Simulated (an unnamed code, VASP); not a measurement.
## Two plane-wave programs on Rh

INCAR

```
ALGO = Normal ; EDIFF = 1E-6
ENCUT = 620 ; GGA_COMPAT = False
ISIF = 2 ; ISMEAR = -1
LASPH = True ; LCHARG = False
LREAL = False ; LWAVE = False
NBANDS = 32 ; NELM = 120
PREC = Accurate ; SIGMA = 0.1
```

KPOINTS

```
k-points
0
Gamma
  10 10 14
```

POSCAR

```
Rh
1.0
    4.1940192945      0.0000000000      0.0000000000
   -2.0970096473      3.6321272530      0.0000000000
    0.0000000000      0.0000000000      2.5707549089
Rh
3
Direct
    1.0000000000      1.0000000000      0.0000000000
    0.3333333333      0.6666666667      0.5000000000
    0.6666666667      0.3333333333      0.5000000000
```

Input for the unnamed code:

```yaml
crystal:
  lattice:
    - [4.1940192945, 0.0, 0.0]
    - [-2.0970096473, 3.632127253, 0.0]
    - [0.0, 0.0, 2.5707549089]
  atoms:
    - { symbol: Rh, position: [1.0, 1.0, 0.0] }
    - { symbol: Rh, position: [0.3333333333, 0.6666666667, 0.5] }
    - { symbol: Rh, position: [0.6666666667, 0.3333333333, 0.5] }
hamiltonian:
  xc: lda
  pseudopotentials:
    kind: paw
    paw:
      Rh: "pseudopotentials/Rh.paw"
basis:
  ecutwfc: 420
  fft_grid_basis: typed
kpoints:
  mp_grid: { grid: [10, 10, 14], shift: [0, 0, 0] }
magnetization:
  spin_polarized: false
scf:
  occupations: { method: fermi_dirac, width: 0.1 }
  lower_state_search: "off"
output:
  stress: true
  write_density: true
  write_potential: true
  elf: true
  volumetric_format: npy
```

Alike in both runs: task single point; functional LDA; k mesh 10 × 10 × 14; occupations fermi-dirac, width 0.1 eV; no spin polarisation.

|  | VASP | unnamed code |
| --- | --- | --- |
| version | VASP 6.6.1 | unnamed code |
| potentials or method | VASP PAW LDA potentials, release 64 (Rh_sv_GW) | plane waves (420 eV) with PAW, scalar-relativistic |
| plane-wave cutoff (eV) | 620 | 420 |
| valence electrons in the cell | 51 | 51 |

|  | VASP | unnamed code | unnamed code less VASP |
| --- | --- | --- | --- |
| pressure (GPa) | 13.9 | 13.3 | -0.50 |
| traceless stress, the component that is largest in VASP (GPa) | -1.23 | -1.12 | +0.112 |

The unnamed code warns that its potentials were made for another functional, while VASP's fit it. LDA's correlation is that of Perdew and Zunger in VASP and of Perdew and Wang (1992) in the unnamed code.

How long it took:

- unnamed code: 4.8 s of wall time on 2 threads of an AMD EPYC 7R43 (Zen 3).

Each time is that of a single run on a shared host, so it is rough. A run may also have computed things that aren't shown. The unnamed code was a development build.
